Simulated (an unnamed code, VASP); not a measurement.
# Two plane-wave programs on CdBiO4

```
CELL_PARAMETERS angstrom
3.35490 0.00000 0.00000
0.00000 3.35490 0.00000
0.00000 0.00000 6.92159
ATOMIC_POSITIONS crystal
Cd 0.00000 0.00000 0.00000
Bi 0.50000 0.50000 0.50000
O 0.50000 0.50000 0.10597
O 0.00000 0.00000 0.66720
O 0.00000 0.00000 0.33280
O 0.50000 0.50000 0.89403
```

Change from the starting cell: species swapped into the Hf4AgPd type (P4/mmm, No. 123).

Alike in both runs: task relaxation of cell and atoms; functional PBE; k mesh 6 × 6 × 4; occupations gaussian, width 0.1 eV; no spin polarisation.

|  | VASP | unnamed code |
| --- | --- | --- |
| version | VASP 6.6.1 | unnamed code |
| potentials or method | VASP PAW PBE potentials, release 64 (Cd, Bi_d, O) | scalar-relativistic, plane waves, PAW |
| plane-wave cutoff (eV) | 600 | 420 |
| valence electrons in the cell | 51 | 59 |

VASP gave:

```
gap on the k mesh at the Fermi level, each at its own relaxed structure (eV)  : none
relaxed volume (Å³/atom)                                                      : 12.92
relaxed length of the cell vector where the two differ most in proportion (Å) : 3.348
```

Task: Which values does the unnamed code return?

Result: gap on the k mesh at the Fermi level, each at its own relaxed structure (eV): none; relaxed volume (Å³/atom): 12.95; relaxed length of the cell vector where the two differ most in proportion (Å): 3.351.

A gap of «none» marks a metal or a gap that the smearing closes. VASP's potentials hold 51 valence electrons a cell and the unnamed code's 59, so a difference there can come from the potentials and not from the codes.

Spin-orbit coupling is off throughout.

Time and hardware:

|  | VASP | unnamed code |
| --- | --- | --- |
| wall time | not given | 14 s |
| run on | 1 core | 1 thread |
| processor | virtual AMD Turin | Arm Neoverse V2 |
| launch command | `mpirun -np 1 vasp_std > vasp.out` | `dft run input.yaml --threads 1 --pin off --max-ram 2560MiB --backend cpu --events-out ev --progress --plain --runs-dir out` |

Each run was timed once on a host shared with other jobs, which can slow it. The unnamed code's time covers its whole relaxation, of 3 steps. The unnamed code was a development build. These times show the scale of the cost.
